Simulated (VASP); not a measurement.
# AlNi (Pm-3m) in VASP: a series of runs

AlNi is run at these levels: LDA; tasks: vibrations by perturbation theory.

Program: VASP 6.6.1. These are calculated values, not measurements. Logs are shortened: lines on timing, memory, paths and dates and some standing lists are left out, and cuts for length are marked.

**1. The cell of the first run**

The structure is cubic, space group Pm-3m (No. 221). The conventional cell has a = 2.833 Å, b = 2.833 Å, c = 2.833 Å, α = 90.00°, β = 90.00°, γ = 90.00°. Within 3.2 Å of Al (site symmetry m-3m) lie 8 Ni at 2.45 Å and 6 Al at 2.83 Å. Within 3.2 Å of Ni (site symmetry m-3m) lie 8 Al at 2.45 Å and 6 Ni at 2.83 Å.

**2. Vibrations by perturbation theory, LDA**

INCAR

```
PREC = Accurate
ENCUT = 600
EDIFF = 1E-8
ISMEAR = -1
SIGMA = 0.15
LREAL = F
LASPH = T
NELM = 120
ALGO = Normal
ISIF = 2
LWAVE = F
LCHARG = F
NBANDS = 14
IBRION = 8
NSW = 1
GGA_COMPAT = F
```

KPOINTS

```
Automatic mesh
0
Gamma
  12 12 12
```

POSCAR

```
AlNi
1.0
    2.8331458734      0.0000000000      0.0000000000
    0.0000000000      2.8331458734      0.0000000000
    0.0000000000      0.0000000000      2.8331458734
Al Ni
1 1
Direct
    0.5000000000      0.5000000000      0.5000000000
    0.0000000000      0.0000000000      0.0000000000
```

Potentials or basis: VASP PAW LDA potentials, release 64 (Al, Ni).

The run is started by

```bash
$ cat potpaw_LDA.64/Al/POTCAR potpaw_LDA.64/Ni/POTCAR > POTCAR
$ mpirun -np 1 vasp_std > vasp.out
```

OUTCAR:

```text
PREC = Accurate
   ENCUT = 600
   EDIFF = 1E-8
   ISMEAR = -1
   LREAL = F
   LASPH = T
   NELM = 120
   ISIF = 2
   IBRION = 8
   NSW = 1

 ion  position               nearest neighbor table
   1  0.500  0.500  0.500-   2 2.45   2 2.45   2 2.45   2 2.45   2 2.45   2 2.45   2 2.45   2 2.45

   2  0.000  0.000  0.000-   1 2.45   1 2.45   1 2.45   1 2.45   1 2.45   1 2.45   1 2.45   1 2.45

  LATTYP: Found a simple cubic cell.
 ALAT       =     2.8331458734

  Lattice vectors:

 A1 = (   2.8331458734,   0.0000000000,   0.0000000000)
 A2 = (   0.0000000000,   2.8331458734,   0.0000000000)
 A3 = (   0.0000000000,   0.0000000000,   2.8331458734)

Analysis of symmetry for initial positions (statically):
=====================================================================
 Subroutine PRICEL returns:
 Original cell was already a primitive cell.

 Routine SETGRP: Setting up the symmetry group for a
 simple cubic supercell.

 Subroutine GETGRP returns: Found 48 space group operations
 (whereof 48 operations were pure point group operations)
 out of a pool of 48 trial point group operations.

The static configuration has the point symmetry O_h .

Analysis of symmetry for dynamics (positions and initial velocities):
=====================================================================
 Subroutine PRICEL returns:
 Original cell was already a primitive cell.

 Routine SETGRP: Setting up the symmetry group for a
 simple cubic supercell.

 Subroutine GETGRP returns: Found 48 space group operations
 (whereof 48 operations were pure point group operations)
 out of a pool of 48 trial point group operations.

The dynamic configuration has the point symmetry O_h .

 Subroutine INISYM returns: Found 48 space group operations
 (whereof 48 operations are pure point group operations),
 and found     1 'primitive' translations

----------------------------------------------------------------------------------------

                                     Primitive cell

  volume of cell :      22.7409

[... 564 lines left out ...]

 VOLUME and BASIS-vectors are now :
 -----------------------------------------------------------------------------
  energy-cutoff  :      600.00
  volume of cell :       22.74
      direct lattice vectors                 reciprocal lattice vectors
     2.833145873  0.000000000  0.000000000     0.352964529  0.000000000  0.000000000
     0.000000000  2.833145873  0.000000000     0.000000000  0.352964529  0.000000000
     0.000000000  0.000000000  2.833145873     0.000000000  0.000000000  0.352964529

 POSITION                                       TOTAL-FORCE (eV/Angst)
 -----------------------------------------------------------------------------------
      1.41657      1.41657      1.41657         0.000000      0.000000      0.000000
      0.00000      0.00000      0.00000         0.000000      0.000000      0.000000
 -----------------------------------------------------------------------------------
    total drift:                                0.000000      0.000000      0.000000

  FREE ENERGIE OF THE ION-ELECTRON SYSTEM (eV)
  ---------------------------------------------------
  free  energy   TOTEN  =       -12.2246319216 eV

  energy  without entropy=      -12.1637761608  energy(sigma->0) =      -12.19420404

[... ionic steps 2 to 3 ...]

--------------------------------------- Ionic step        4  -------------------------------------------

------------------------ aborting loop because EDIFF is reached ----------------------------------------

[... ionic steps 5 to 6 ...]

--------------------------------------- Ionic step        7  -------------------------------------------

 Free energy of the ion-electron system (eV)
  ---------------------------------------------------
  ---------------------------------------------------
  free energy    TOTEN  =        -0.18670856 eV

  energy without entropy =       -0.18670853

------------------------ aborting loop because EDIFF is reached ----------------------------------------

 INTERNAL STRAIN TENSOR  FOR ION    2  DIRECTION 1   (eV/Angst):
 -----------------------------------------------------------------------------
     0.03300 -0.00000 -0.00000
     0.00000  0.00896  0.00000
     0.00000  0.00000  0.00896

 INTERNAL STRAIN TENSOR FOR ION    2 for displacements in x,y,z  (eV/Angst):
          X           Y           Z          XY          YZ          ZX
  --------------------------------------------------------------------------------
  x     0.00000     0.00000     0.00000     0.00000     0.00000     0.00000
  y     0.00000     0.00000     0.00000     0.00000     0.00000     0.00000
  z     0.00000     0.00000     0.00000     0.00000     0.00000     0.00000

 SECOND DERIVATIVES (NOT SYMMETRIZED)
 ------------------------------------
               1X          1Y          1Z          2X          2Y          2Z
  1X    -6.502009   -0.000000    0.000000    6.502009    0.000000   -0.000000
  1Y    -0.000000   -6.502009   -0.000000    0.000000    6.502009    0.000000
  1Z    -0.000000   -0.000000   -6.502009    0.000000    0.000000    6.502009
  2X     6.500576    0.000000    0.000000   -6.500576   -0.000000   -0.000000
  2Y     0.000000    6.500576    0.000000   -0.000000   -6.500576   -0.000000
  2Z     0.000000    0.000000    6.500576   -0.000000   -0.000000   -6.500576

 Eigenvectors and eigenvalues of the dynamical matrix
 ----------------------------------------------------

   1 f  =    9.271826 THz    58.256603 2PiTHz  309.274835 cm-1    38.345175 meV
             X         Y         Z           dx          dy          dz
      1.416573  1.416573  1.416573    -0.000000   -0.000000   -0.827714
      0.000000  0.000000  0.000000     0.000000    0.000000    0.561150
[... 21 lines left out ...]
   6 f/i=    0.000475 THz     0.002984 2PiTHz    0.015841 cm-1     0.001964 meV
             X         Y         Z           dx          dy          dz
      1.416573  1.416573  1.416573    -0.295699    0.476919   -0.000000
      0.000000  0.000000  0.000000    -0.436166    0.703470    0.000000

--------------------------------------------------------------------------------------------------------

 ELASTIC MODULI CONTR FROM IONIC RELAXATION (kBar)
 Direction    XX          YY          ZZ          XY          YZ          ZX
 --------------------------------------------------------------------------------
 XX           0.0000      0.0000      0.0000      0.0000      0.0000      0.0000
 YY           0.0000      0.0000      0.0000      0.0000      0.0000      0.0000
 ZZ           0.0000      0.0000      0.0000      0.0000      0.0000      0.0000
 XY           0.0000      0.0000      0.0000      0.0000      0.0000      0.0000
 YZ           0.0000      0.0000      0.0000      0.0000      0.0000      0.0000
 ZX           0.0000      0.0000      0.0000      0.0000      0.0000      0.0000
 --------------------------------------------------------------------------------
```

It took 70 s on 1 thread of Intel Xeon Platinum 8559C (Emerald Rapids), shared host; peak memory 0.29 GiB.

What came out:

```yaml
Highest_phonon_frequency_at_Γ: 309 cm⁻¹
```

Phonon frequencies in cm⁻¹ (negative: imaginary):
```csv
q point,frequencies
"(0.000, 0.000, 0.000)",0 0 0 309 309 309
```

Spin polarisation is off, so any magnetic state and its effect on volume and gap are missing.

**3. Vibrations by perturbation theory, LDA**

INCAR is that of step 2.

KPOINTS is that of step 2.

POSCAR

```
AlNi
1.0
    2.8331458782      0.0000000000      0.0000000000
    0.0000000000      2.8331458782      0.0000000000
    0.0000000000      0.0000000000      2.8331458782
Al Ni
1 1
Direct
    0.5000000000      0.5000000000      0.5000000000
    0.0000000000      0.0000000000      0.0000000000
```

Potentials or basis: VASP PAW LDA potentials, release 64 (Al, Ni).

The run is started by

```bash
$ cat potpaw_LDA.64/Al/POTCAR potpaw_LDA.64/Ni/POTCAR > POTCAR
$ mpirun -np 1 vasp_std > vasp.out
```

OUTCAR:

```text
PREC = Accurate
   ENCUT = 600
   EDIFF = 1E-8
   ISMEAR = -1
   LREAL = F
   LASPH = T
   NELM = 120
   ISIF = 2
   IBRION = 8
   NSW = 1

 ion  position               nearest neighbor table
   1  0.500  0.500  0.500-   2 2.45   2 2.45   2 2.45   2 2.45   2 2.45   2 2.45   2 2.45   2 2.45

   2  0.000  0.000  0.000-   1 2.45   1 2.45   1 2.45   1 2.45   1 2.45   1 2.45   1 2.45   1 2.45

  LATTYP: Found a simple cubic cell.
 ALAT       =     2.8331458782

  Lattice vectors:

 A1 = (   2.8331458782,   0.0000000000,   0.0000000000)
 A2 = (   0.0000000000,   2.8331458782,   0.0000000000)
 A3 = (   0.0000000000,   0.0000000000,   2.8331458782)

Analysis of symmetry for initial positions (statically):
=====================================================================
 Subroutine PRICEL returns:
 Original cell was already a primitive cell.

 Routine SETGRP: Setting up the symmetry group for a
 simple cubic supercell.

 Subroutine GETGRP returns: Found 48 space group operations
 (whereof 48 operations were pure point group operations)
 out of a pool of 48 trial point group operations.

The static configuration has the point symmetry O_h .

Analysis of symmetry for dynamics (positions and initial velocities):
=====================================================================
 Subroutine PRICEL returns:
 Original cell was already a primitive cell.

 Routine SETGRP: Setting up the symmetry group for a
 simple cubic supercell.

 Subroutine GETGRP returns: Found 48 space group operations
 (whereof 48 operations were pure point group operations)
 out of a pool of 48 trial point group operations.
[... 592 lines left out ...]
    total drift:                                0.000000      0.000000      0.000000

  FREE ENERGIE OF THE ION-ELECTRON SYSTEM (eV)
  ---------------------------------------------------
  free  energy   TOTEN  =       -12.2246319213 eV

  energy  without entropy=      -12.1637761602  energy(sigma->0) =      -12.19420404

[... ionic steps 2 to 3 ...]

--------------------------------------- Ionic step        4  -------------------------------------------

------------------------ aborting loop because EDIFF is reached ----------------------------------------

[... ionic steps 5 to 6 ...]

--------------------------------------- Ionic step        7  -------------------------------------------

 Free energy of the ion-electron system (eV)
  ---------------------------------------------------
  ---------------------------------------------------
  free energy    TOTEN  =        -0.18670856 eV

  energy without entropy =       -0.18670853

------------------------ aborting loop because EDIFF is reached ----------------------------------------

 INTERNAL STRAIN TENSOR  FOR ION    2  DIRECTION 1   (eV/Angst):
 -----------------------------------------------------------------------------
     0.03293  0.00000  0.00000
    -0.00000  0.00907  0.00000
    -0.00000  0.00000  0.00907

 INTERNAL STRAIN TENSOR FOR ION    2 for displacements in x,y,z  (eV/Angst):
          X           Y           Z          XY          YZ          ZX
  --------------------------------------------------------------------------------
  x     0.00000     0.00000     0.00000     0.00000     0.00000     0.00000
  y     0.00000     0.00000     0.00000     0.00000     0.00000     0.00000
  z     0.00000     0.00000     0.00000     0.00000     0.00000     0.00000

 SECOND DERIVATIVES (NOT SYMMETRIZED)
 ------------------------------------
               1X          1Y          1Z          2X          2Y          2Z
  1X    -6.501997    0.000000   -0.000000    6.501997   -0.000000    0.000000
  1Y     0.000000   -6.501997    0.000000   -0.000000    6.501997   -0.000000
  1Z    -0.000000   -0.000000   -6.501997    0.000000    0.000000    6.501997
  2X     6.500571    0.000000   -0.000000   -6.500571   -0.000000    0.000000
  2Y     0.000000    6.500571    0.000000   -0.000000   -6.500571   -0.000000
  2Z    -0.000000   -0.000000    6.500571    0.000000    0.000000   -6.500571

 Eigenvectors and eigenvalues of the dynamical matrix
 ----------------------------------------------------

   1 f  =    9.271819 THz    58.256558 2PiTHz  309.274599 cm-1    38.345146 meV
             X         Y         Z           dx          dy          dz
      1.416573  1.416573  1.416573     0.000000    0.000000   -0.827714
      0.000000  0.000000  0.000000     0.000000    0.000000    0.561151
[... 21 lines left out ...]
   6 f/i=    0.000473 THz     0.002969 2PiTHz    0.015763 cm-1     0.001954 meV
             X         Y         Z           dx          dy          dz
      1.416573  1.416573  1.416573    -0.088649    0.284280    0.475622
      0.000000  0.000000  0.000000    -0.130759    0.419322    0.701556

--------------------------------------------------------------------------------------------------------

 ELASTIC MODULI CONTR FROM IONIC RELAXATION (kBar)
 Direction    XX          YY          ZZ          XY          YZ          ZX
 --------------------------------------------------------------------------------
 XX           0.0000      0.0000      0.0000      0.0000      0.0000      0.0000
 YY           0.0000      0.0000      0.0000      0.0000      0.0000      0.0000
 ZZ           0.0000      0.0000      0.0000      0.0000      0.0000      0.0000
 XY           0.0000      0.0000      0.0000      0.0000      0.0000      0.0000
 YZ           0.0000      0.0000      0.0000      0.0000      0.0000      0.0000
 ZX           0.0000      0.0000      0.0000      0.0000      0.0000      0.0000
 --------------------------------------------------------------------------------
```

stdout:

```text
POSCAR found type information on POSCAR AlNi
 POSCAR found :  2 types and       2 ions
 scaLAPACK will be used
 LDA part: xc-table for (Slater(with rela. corr.)+CA(PZ))
 , standard interpolation
 POSCAR, INCAR and KPOINTS ok, starting setup
 FFT: planning ... GRIDC
 FFT: planning ... GRID_SOFT
 FFT: planning ... GRID
 WAVECAR not read
 entering main loop
 Linear response reoptimize wavefunctions to high precision
 Linear response DOF=           2
 Linear response progress:
 first order change of Fermi-energy  -0.94565E-04
 force on displaced ion       1 direction 1 :  -6.502   0.000  -0.000
 Linear response progress:
 first order change of Fermi-energy   0.25394E-02
 force on displaced ion       2 direction 1 :  -6.501  -0.000   0.000
 Linear response finished
```

Run time: 2.1 min. Hardware: 1 thread of Intel Xeon (Emerald Rapids), shared host; peak memory 0.3 GiB.

What came out:

| Quantity | Value |
| --- | --- |
| Highest phonon frequency at Γ | 309 cm⁻¹ |

Phonon frequencies in cm⁻¹ (negative: imaginary):
| q point | frequencies |
| --- | --- |
| (0.000, 0.000, 0.000) | 0 0 0 309 309 309 |
